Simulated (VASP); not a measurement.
# Nb (P6_3/mmc) in VASP: further runs

The runs below take Nb through single point, with PBE.

Program: VASP 6.6.1. These are calculated values, not measurements. Logs are shortened: lines on timing, memory, paths and dates and some standing lists are left out, and cuts for length are marked.

### 1 The cell of the first run

It takes space group P6_3/mmc (No. 194, hexagonal). The conventional cell has a = 2.909 Å, b = 2.909 Å, c = 5.304 Å, α = 90.00°, β = 90.00°, γ = 120.00°. Within 3.8 Å of Nb (site symmetry -6m2) lie 12 Nb at 2.91 to 3.14 Å.

This isn't the form of Nb at room conditions, which is bcc.

### 2 Single point, PBE, collinear spin (19.43 Å³/atom)

File INCAR:

```
PREC     = Accurate       # precision mode
ENCUT    = 520            # plane-wave cutoff, eV
EDIFF    = 1E-7           # SCF threshold, eV
ISMEAR   = -1             # smearing method
SIGMA    = 0.05           # smearing width, eV
LREAL    = False          # projectors in reciprocal space
LASPH    = True           # aspherical terms in the spheres
NELM     = 150            # most SCF steps
ALGO     = Normal         # electronic algorithm
ISIF     = 2              # what is computed and relaxed
LWAVE    = False          # write WAVECAR
LCHARG   = True           # write CHGCAR
ISPIN    = 2              # spin polarisation
MAGMOM   = 1 1            # initial moments
LORBIT   = 11             # projections on sites
LMAXMIX  = 4              # l up to which the mixer works
GGA      = PE             # functional
LELF     = True           # ELF
LVHAR    = True         
NBANDS   = 24             # bands
```

File KPOINTS:

```
Automatic mesh
0
Gamma
  21 21 10
```

File POSCAR:

```
Nb
1.0
    2.9085067253      0.0000000000      0.0000000000
   -1.4542533627      2.5188407112      0.0000000000
    0.0000000000      0.0000000000      5.3040665139
Nb
2
Direct
    0.3333333333      0.6666666667      0.2500000000
    0.6666666667      0.3333333333      0.7500000000
```

Potentials or basis: VASP PAW PBE potentials, release 64 (Nb_sv).

Command:

```console
cat potpaw_PBE.64/Nb_sv/POTCAR > POTCAR
mpirun -np 1 vasp_std > vasp.out
```

OUTCAR:

```text
PREC = Accurate
   ENCUT = 520
   EDIFF = 1E-7
   ISMEAR = -1
   LREAL = False
   LASPH = True
   NELM = 150
   ISIF = 2
   ISPIN = 2
   LORBIT = 11
   GGA = PE

 ion  position               nearest neighbor table
   1  0.333  0.667  0.250-
   2  0.667  0.333  0.750-

  LATTYP: Found a hexagonal cell.
 ALAT       =     2.9085067253
 C/A-ratio  =     1.8236390749

  Lattice vectors:

 A1 = (   2.9085067253,   0.0000000000,   0.0000000000)
 A2 = (  -1.4542533627,   2.5188407112,   0.0000000000)
 A3 = (   0.0000000000,   0.0000000000,   5.3040665139)

Analysis of symmetry for initial positions (statically):
=====================================================================
 Subroutine PRICEL returns:
 Original cell was already a primitive cell.

 Routine SETGRP: Setting up the symmetry group for a
 hexagonal supercell.

 Subroutine GETGRP returns: Found 24 space group operations
 (whereof 12 operations were pure point group operations)
 out of a pool of 24 trial point group operations.

The static configuration has the point symmetry D_3d.
 The point group associated with its full space group is D_6h.

Analysis of symmetry for dynamics (positions and initial velocities):
=====================================================================
 Subroutine PRICEL returns:
 Original cell was already a primitive cell.

 Routine SETGRP: Setting up the symmetry group for a
 hexagonal supercell.

 Subroutine GETGRP returns: Found 24 space group operations
 (whereof 12 operations were pure point group operations)
 out of a pool of 24 trial point group operations.

The dynamic configuration has the point symmetry D_3d.
 The point group associated with its full space group is D_6h.

Analysis of structural, dynamic, and magnetic symmetry:
=====================================================================
 Subroutine PRICEL returns:
 Original cell was already a primitive cell.

 Routine SETGRP: Setting up the symmetry group for a
 hexagonal supercell.

 Subroutine GETGRP returns: Found 24 space group operations
 (whereof 12 operations were pure point group operations)
 out of a pool of 24 trial point group operations.

The overall configuration has the point symmetry D_3d.
 The point group associated with its full space group is D_6h.

 Subroutine INISYM returns: Found 24 space group operations
 (whereof 12 operations are pure point group operations),
 and found     1 'primitive' translations

----------------------------------------------------------------------------------------

                                     Primitive cell

  volume of cell :      38.8579

  direct lattice vectors                    reciprocal lattice vectors
     2.908506725  0.000000000  0.000000000     0.343819043  0.198504017  0.000000000
    -1.454253363  2.518840711  0.000000000     0.000000000  0.397008035  0.000000000
     0.000000000  0.000000000  5.304066514     0.000000000  0.000000000  0.188534589

  length of vectors
     2.908506725  2.908506725  5.304066514     0.397008035  0.397008035  0.188534589

  position of ions in fractional coordinates (direct lattice)
     0.333333333  0.666666667  0.250000000
     0.666666667  0.333333333  0.750000000

  ion indices of the primitive-cell ions
   primitive index   ion index
                 1           1
                 2           2

----------------------------------------------------------------------------------------

 KPOINTS: Automatic mesh

Automatic generation of k-mesh.
 Grid dimensions read from file:
 generate k-points for:   21   21   10

 Generating k-lattice:

  Cartesian coordinates                     Fractional coordinates (reciprocal lattice)
     0.016372335  0.009452572  0.000000000     0.047619048  0.000000000  0.000000000
     0.000000000  0.018905145  0.000000000     0.000000000  0.047619048  0.000000000
     0.000000000  0.000000000  0.018853459     0.000000000  0.000000000  0.100000000

  Length of vectors
     0.018905145  0.018905145  0.018853459

  Shift w.r.t. Gamma in fractional coordinates (k-lattice)
     0.000000000  0.000000000  0.000000000

 Subroutine IBZKPT returns following result:
 ===========================================

 Found    288 irreducible k-points:

 Following reciprocal coordinates:
            Coordinates               Weight
  0.000000  0.000000  0.000000      1.000000
  0.047619  0.000000  0.000000      6.000000
  0.095238  0.000000  0.000000      6.000000
  0.142857  0.000000  0.000000      6.000000
  0.190476  0.000000  0.000000      6.000000
  0.238095  0.000000  0.000000      6.000000
[... 16 lines left out ...]
  0.142857  0.095238  0.000000     12.000000
  0.190476  0.095238  0.000000     12.000000
 [... further k-points ...]
   k-points           NKPTS =    288   k-points in BZ     NKDIM =    288   number of bands    NBANDS=     24
   number of dos      NEDOS =    301   number of ions     NIONS =      2
   total plane-waves  NPLWV =  23040
   dimension x,y,z NGX =    24 NGY =   24 NGZ =   40
   dimension x,y,z NGXF=    48 NGYF=   48 NGZF=   80
   ions per type =               2
   NGX,Y,Z   is equivalent  to a cutoff of  13.72, 13.72, 12.54 a.u.
   NGXF,Y,Z  is equivalent  to a cutoff of  27.44, 27.44, 25.07 a.u.
 SYSTEM =  unknown system
   PREC   = accura    normal or accurate (medium, high low for compatibility)
   ISTART =      0    job   : 0-new  1-cont  2-samecut
   ICHARG =      2    charge: 1-file 2-atom 10-const
   ISPIN  =      2    spin polarized calculation?
   LNONCOLLINEAR =      F non collinear calculations
   LSORBIT =      F    spin-orbit coupling
   LASPH  =      T    aspherical Exc in radial PAW
   ENCUT  =  520.0 eV  38.22 Ry    6.18 a.u.   5.41  5.41  9.86*2*pi/ulx,y,z
   NELM   =    150;   NELMIN=  2; NELMDL= -5     # of ELM steps
   EDIFF  = 0.1E-06   stopping-criterion for ELM
   LREAL  =      F    real-space projection
   EDIFFG = 0.1E-05   stopping-criterion for IOM
   NSW    =      0    number of steps for IOM
   IBRION =     -1    ionic relax: 0-MD 1-quasi-New 2-CG
   NFREE  =      0    steps in history (QN), initial steepest desc. (CG)
   ISIF   =      2    stress and relaxation
   ISYM   =      2    0-nonsym 1-usesym 2-fastsym
   POTIM  = 0.5000    time-step for ionic-motion
   TEBEG  =    0.0;   TEEND  =   0.0 temperature during run
   PSTRESS=    0.0 pullay stress
   NELECT =      26.0000    total number of electrons
   NUPDOWN=      -1.0000    fix difference up-down
   EMIN   =  10.00;   EMAX   =-10.00  energy-range for DOS
   EFERMI =   0.00;   METHOD = LEGACY
   ISMEAR =    -1;   SIGMA  =   0.05  broadening in eV -4-tet -1-fermi 0-gaus
   EFERMI_NEDOS =   21; number of points for ismear=-14 and -15
   IALGO  =     38    algorithm
   IMIX   =      4    mixing-type and parameters
     AMIX     =   0.40;   BMIX     =  1.00
     AMIX_MAG =   1.60;   BMIX_MAG =  1.00
  volume/ion in A,a.u.               =      19.43       131.11
  Fermi-wavevector in a.u.,A,eV,Ry     =   1.431878  2.705857 27.895682  2.050275
  Thomas-Fermi vector in A             =   2.551567
   LORBIT       =     11    0 simple, 1 ext, 2 COOP (PROOUT), +10 PAW based schemes
   GGA     = PE    functional components
   LHFCALC =     F    Hartree Fock is set to
   AEXX    =    0.0000 exact exchange contribution
   IVDW    =     0    specifies the selected vdW correction
   LEPSILON=     F    determine dielectric tensor
   LRPA    =     F    only Hartree local field effects (RPA)
 spin polarized calculation
  energy-cutoff  :      520.00
  volume of cell :       38.86
 maximum number of plane-waves:      1087
 NGX is ok and might be reduce to    24

 number of electron      26.0000003 magnetization      -0.0010777

 number of electron      26.0000003 magnetization       0.0002027

 Free energy of the ion-electron system (eV)
  ---------------------------------------------------
  ext. energy  EPLUGINS =         0.00000000
  ---------------------------------------------------
  free energy    TOTEN  =       -19.82428189 eV

  energy without entropy =      -19.79967574  energy(sigma->0) =      -19.81197882

 E-fermi :  10.4983     XC(G=0): -12.0980

 val. band max:       10.4968863384   @ k =   0.0952   0.0000   0.3000
 cond. band min:      10.5000300899   @ k =   0.2381   0.0000   0.4000
 fundamental gap:      0.0031437515
 Fermi energy:        10.4982580309

 spin component 1

 k-point     1 :       0.0000    0.0000    0.0000
  band No.  band energies     occupation
      1     -44.3013      1.00000
      2     -44.1968      1.00000
      3     -20.7193      1.00000
      4     -19.9128      1.00000
      5     -19.7087      1.00000
      6     -19.7087      1.00000
[... 16 lines left out ...]
     23      22.9269      0.00000
     24      24.6904      0.00000
[... 598 lines left out ...]
      2     -44.1242      1.00000
      3     -20.5273      1.00000
      4     -20.2642      1.00000
      5     -20.2137      1.00000
      6     -19.9312      1.00000
[... 16 lines left out ...]
     23      24.3680      0.00000
     24      25.3736      0.00000

 [... further k-points ...]

 spin component 2

 k-point     1 :       0.0000    0.0000    0.0000
  band No.  band energies     occupation
      1     -44.3012      1.00000
      2     -44.1968      1.00000
      3     -20.7193      1.00000
      4     -19.9128      1.00000
      5     -19.7087      1.00000
      6     -19.7087      1.00000
[... 16 lines left out ...]
     23      22.9270      0.00000
     24      24.6905      0.00000
[... 598 lines left out ...]
      2     -44.1242      1.00000
      3     -20.5273      1.00000
      4     -20.2641      1.00000
      5     -20.2136      1.00000
      6     -19.9311      1.00000
[... 16 lines left out ...]
     23      24.3681      0.00000
     24      25.3737      0.00000

 [... further k-points ...]

------------------------ aborting loop because EDIFF is reached ----------------------------------------

  FORCE on cell =-STRESS in cart. coord.  units (eV):
  Direction    XX          YY          ZZ          XY          YZ          ZX
  --------------------------------------------------------------------------------------
  -------------------------------------------------------------------------------------
  Total       -1.5790908     -1.5790908     -1.4050779      0.0000000      0.0000000      0.0000000
  in kB      -65.1085403    -65.1085403    -57.9336986      0.0000000      0.0000000      0.0000000
  external PRESSURE =     -62.7169264 kB  Pullay stress =       0.0000000 kB

 VOLUME and BASIS-vectors are now :
 -----------------------------------------------------------------------------
  energy-cutoff  :      520.00
  volume of cell :       38.86
      direct lattice vectors                 reciprocal lattice vectors
     2.908506725  0.000000000  0.000000000     0.343819043  0.198504017  0.000000000
    -1.454253363  2.518840711  0.000000000     0.000000000  0.397008035  0.000000000
     0.000000000  0.000000000  5.304066514     0.000000000  0.000000000  0.188534589

 POSITION                                       TOTAL-FORCE (eV/Angst)
 -----------------------------------------------------------------------------------
     -0.00000      1.67923      1.32602        -0.000000      0.000000      0.000000
      1.45425      0.83961      3.97805         0.000000     -0.000000      0.000000
 -----------------------------------------------------------------------------------
    total drift:                                0.000000     -0.000000      0.000000

  FREE ENERGIE OF THE ION-ELECTRON SYSTEM (eV)
  ---------------------------------------------------
  free  energy   TOTEN  =       -19.8242818875 eV

  energy  without entropy=      -19.7996757434  energy(sigma->0) =      -19.81197882

 total charge

# of ion       s       p       d       tot
------------------------------------------
    1        2.217   5.990   2.427  10.635
    2        2.217   5.990   2.427  10.635
--------------------------------------------------
tot          4.434  11.980   4.855  21.269

 magnetization (x)

# of ion       s       p       d       tot
------------------------------------------
    1        0.000   0.000   0.000   0.000
    2        0.000   0.000   0.000   0.000
--------------------------------------------------
tot          0.000   0.000   0.000   0.000
```

Run time: 7.8 min. Hardware: 1 thread of Intel Xeon Platinum 8375C at 2.90GHz (Ice Lake), shared host; peak memory 0.45 GiB.

What came out:

```
Free energy                                           : -19.8243 eV
Pressure                                              : -6.3 GPa
Band gap on the k mesh                                : zero (filled and empty bands overlap)
Net moment                                            : 0.00 μB per cell
Valence electrons inside the program's atomic spheres : Nb 10.63
```

Levels at points of the mesh, in eV from the Fermi level:
Spin up:
```csv
k point,band 10,band 11,band 12,band 13,band 14,band 15,band 16,band 17
"(0.00, 0.00, 0.00)",-3.78,-0.89,0.33,0.33,0.34,0.75,0.75,2.45
"(0.00, 0.00, 0.50)",-4.59,-1.18,-1.18,0.39,0.39,0.39,0.39,3.47
```
Spin down:
| k point | band 9 | band 10 | band 11 | band 12 | band 13 | band 14 | band 15 | band 16 | band 17 | band 18 |
| --- | --- | --- | --- | --- | --- | --- | --- | --- | --- | --- |
| (0.00, 0.00, 0.00) | -6.12 | -3.78 | -0.89 | 0.33 | 0.33 | 0.34 | 0.75 | 0.75 | 2.45 | 2.45 |
| (0.00, 0.00, 0.50) | -4.59 | -4.59 | -1.18 | -1.18 | 0.39 | 0.39 | 0.39 | 0.39 | 3.47 | 3.47 |

Caveat: the cell stands under tension.

### 3 Single point, PBE, collinear spin (16.44 Å³/atom)

This run uses another cell than the first one, of 16.44 Å³/atom.

File INCAR:

```
SYSTEM = Nb
  PREC = Accurate
  ENCUT = 520
  EDIFF = 1E-6
  ISMEAR = -1
  SIGMA = 0.05
  LREAL = .False.
  LASPH = .True.
  NELM = 150
  ALGO = Normal
  ISIF = 2
  LWAVE = .False.
  LCHARG = .True.
  ISPIN = 2
  MAGMOM = 1 1
  LORBIT = 11
  LMAXMIX = 4
  GGA = PE
  LELF = .True.
  LVHAR = .True.
  NBANDS = 24
```

File KPOINTS:

```
regular mesh
0
Gamma
  14 14 7
  0 0 0
```

File POSCAR:

```
Nb
1.0
    2.7509741946      0.0000000000      0.0000000000
   -1.3754870973      2.3824135377      0.0000000000
    0.0000000000      0.0000000000      5.0167840385
Nb
2
Direct
    0.3333333333      0.6666666667      0.2500000000
    0.6666666667      0.3333333333      0.7500000000
```

Potentials or basis: VASP PAW PBE potentials, release 64 (Nb_sv).

Command:

```console
cat potpaw_PBE.64/Nb_sv/POTCAR > POTCAR
mpirun -np 1 vasp_std > vasp.out
```

OUTCAR:

```text
SYSTEM = Nb
   PREC = Accurate
   ENCUT = 520
   EDIFF = 1E-6
   ISMEAR = -1
   LREAL = .False.
   LASPH = .True.
   NELM = 150
   ISIF = 2
   ISPIN = 2
   LORBIT = 11
   GGA = PE

 ion  position               nearest neighbor table
   1  0.333  0.667  0.250-   2 2.97   2 2.97   2 2.97   2 2.97   2 2.97   2 2.97
   2  0.667  0.333  0.750-   1 2.97   1 2.97   1 2.97   1 2.97   1 2.97   1 2.97

  LATTYP: Found a hexagonal cell.
 ALAT       =     2.7509741946
 C/A-ratio  =     1.8236390761

  Lattice vectors:

 A1 = (   2.7509741946,   0.0000000000,   0.0000000000)
 A2 = (  -1.3754870973,   2.3824135377,   0.0000000000)
 A3 = (   0.0000000000,   0.0000000000,   5.0167840385)

Analysis of symmetry for initial positions (statically):
=====================================================================
 Subroutine PRICEL returns:
 Original cell was already a primitive cell.

 Routine SETGRP: Setting up the symmetry group for a
 hexagonal supercell.
[... 850 lines left out ...]
      3     -18.4725      1.00000
      4     -17.0708      1.00000
      5     -16.7910      1.00000
      6     -16.7910      1.00000
[... 637 lines left out ...]
     23      28.4726      0.00000
     24      28.6314      0.00000

 [... further k-points ...]

------------------------ aborting loop because EDIFF is reached ----------------------------------------

  FORCE on cell =-STRESS in cart. coord.  units (eV):
  Direction    XX          YY          ZZ          XY          YZ          ZX
  --------------------------------------------------------------------------------------
  -------------------------------------------------------------------------------------
  Total        5.3044117      5.3044117      5.1057310      0.0000000      0.0000000      0.0000000
  in kB      258.4751125    258.4751125    248.7937357      0.0000000      0.0000000      0.0000000
  external PRESSURE =     255.2479869 kB  Pullay stress =       0.0000000 kB

 VOLUME and BASIS-vectors are now :
 -----------------------------------------------------------------------------
  energy-cutoff  :      520.00
  volume of cell :       32.88
      direct lattice vectors                 reciprocal lattice vectors
     2.750974195  0.000000000  0.000000000     0.363507590  0.209871205  0.000000000
    -1.375487097  2.382413538  0.000000000     0.000000000  0.419742410  0.000000000
     0.000000000  0.000000000  5.016784038     0.000000000  0.000000000  0.199330885

 POSITION                                       TOTAL-FORCE (eV/Angst)
 -----------------------------------------------------------------------------------
     -0.00000      1.58828      1.25420         0.000000      0.000000      0.000000
      1.37549      0.79414      3.76259        -0.000000     -0.000000      0.000000
 -----------------------------------------------------------------------------------
    total drift:                               -0.000000      0.000000     -0.000000

  FREE ENERGIE OF THE ION-ELECTRON SYSTEM (eV)
  ---------------------------------------------------
  free  energy   TOTEN  =       -19.5358692358 eV

  energy  without entropy=      -19.5159524150  energy(sigma->0) =      -19.52591083

 total charge

# of ion       s       p       d       tot
------------------------------------------
    1        2.246   6.007   2.644  10.897
    2        2.246   6.007   2.644  10.897
--------------------------------------------------
tot          4.492  12.015   5.287  21.794

 magnetization (x)

# of ion       s       p       d       tot
------------------------------------------
    1        0.000  -0.000  -0.000  -0.000
    2        0.000  -0.000  -0.000  -0.000
--------------------------------------------------
tot          0.000  -0.000  -0.000  -0.000
```

stdout:

```text
POSCAR found type information on POSCAR Nb
 POSCAR found :  1 types and       2 ions
 scaLAPACK will be used
 LDA part: xc-table for (Slater+PW92), standard interpolation
 POSCAR, INCAR and KPOINTS ok, starting setup
 FFT: planning ... GRIDC
 FFT: planning ... GRID_SOFT
 FFT: planning ... GRID
 WAVECAR not read
 entering main loop
```

Wall time 1.9 min (1 thread of Intel Xeon Platinum 8488C (Sapphire Rapids), shared host); peak memory 0.22 GiB.

What came out:

- Free energy: -19.5359 eV
- Pressure: 25.5 GPa
- Band gap on the k mesh: zero (filled and empty bands overlap)
- Net moment: 0.00 μB per cell
- Valence electrons inside the program's atomic spheres: Nb 10.90

Caveat: the cell stands under pressure.

The gap in the log of VASP goes by the Fermi energy; the results here count the filled bands.